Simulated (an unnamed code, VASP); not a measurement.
ZrO2 in VASP and in the unnamed code

INCAR

```
SYSTEM = ZrO2
PREC     = Accurate       ! precision mode
ENCUT    = 600            ! plane-wave cutoff, eV
EDIFF    = 1E-7           ! SCF threshold, eV
ISMEAR   = 0              ! smearing method
SIGMA    = 0.02           ! smearing width, eV
LREAL    = .FALSE.        ! projectors in reciprocal space
LASPH    = .TRUE.         ! aspherical terms in the spheres
NELM     = 120            ! most SCF steps
ALGO     = Normal         ! electronic algorithm
ISIF     = 3              ! what is computed and relaxed
LWAVE    = .FALSE.        ! write WAVECAR
LCHARG   = .FALSE.        ! write CHGCAR
GGA      = PS             ! functional
IBRION   = 2              ! ionic algorithm
NSW      = 100            ! ionic steps
EDIFFG   = -0.005         ! ionic threshold
GGA_COMPAT= .FALSE.      
NELMIN   = 4
```

The input KPOINTS:

```
regular mesh
0
G
  8 8 8
  0 0 0
```

Contents of POSCAR:

```
ZrO2
1.0
    0.0000000000      2.5450727058      2.5450727058
    2.5450727058      0.0000000000      2.5450727058
    2.5450727058      2.5450727058      0.0000000000
Zr O
1 2
Direct
    0.0000000000      0.0000000000      0.0000000000
    0.2500000000      0.2500000000      0.2500000000
    0.7500000000      0.7500000000      0.7500000000
```

Input for the unnamed code:

```yaml
crystal:
  lattice:
    - [0.0, 2.5450727058, 2.5450727058]
    - [2.5450727058, 0.0, 2.5450727058]
    - [2.5450727058, 2.5450727058, 0.0]
  atoms:
    - { symbol: Zr, position: [0.0, 0.0, 0.0] }
    - { symbol: O, position: [0.25, 0.25, 0.25] }
    - { symbol: O, position: [0.75, 0.75, 0.75] }
basis:
  ecutwfc: 420
kpoints:
  mp_grid: { grid: [8, 8, 8] }
hamiltonian:
  xc: pbesol
scf:
  occupations: { method: gaussian, width: 0.02 }
output:
  forces: true
  stress: true
  eigenvalues: true
relax:
  adjacent_minimum: "off"
  f_tol: 0.005
  max_steps: 80
  cell: { stress_tol: 0.05 }
```

Alike in both runs: task relaxation of cell and atoms; functional PBEsol; k mesh 8 × 8 × 8; occupations gaussian, width 0.02 eV; no spin polarisation.

|  | VASP | unnamed code |
| --- | --- | --- |
| version | VASP 6.6.1 | unnamed code |
| potentials or method | VASP PAW PBE potentials, release 64 (Zr_sv, O) | scalar-relativistic, plane waves, PAW |
| plane-wave cutoff (eV) | 600 | 420 |
| valence electrons in the cell | 24 | 24 |

```csv
,VASP,unnamed code,unnamed code less VASP
"gap on the k mesh at the Fermi level, each at its own relaxed structure (eV)",3.32,3.33,+0.009
relaxed volume (Å³/atom),10.83,10.82,-0.011
relaxed length of the cell vector where the two differ most in proportion (Å),3.582,3.581,-0.0012
```

VASP's potentials were made for PBE, not for PBEsol.

Cost of the runs:

- unnamed code: 6.5 s of wall time on 1 thread of an AMD EPYC 7R43 (Zen 3), started by `dft run input.yaml --threads 1 --pin off --max-ram 2560MiB --backend cpu --events-out ev --progress --plain --runs-dir out`.

Each time is that of a single run on a host shared with other jobs, which can slow it. The unnamed code's time covers its whole relaxation, of 6 steps. The unnamed code was a development build.
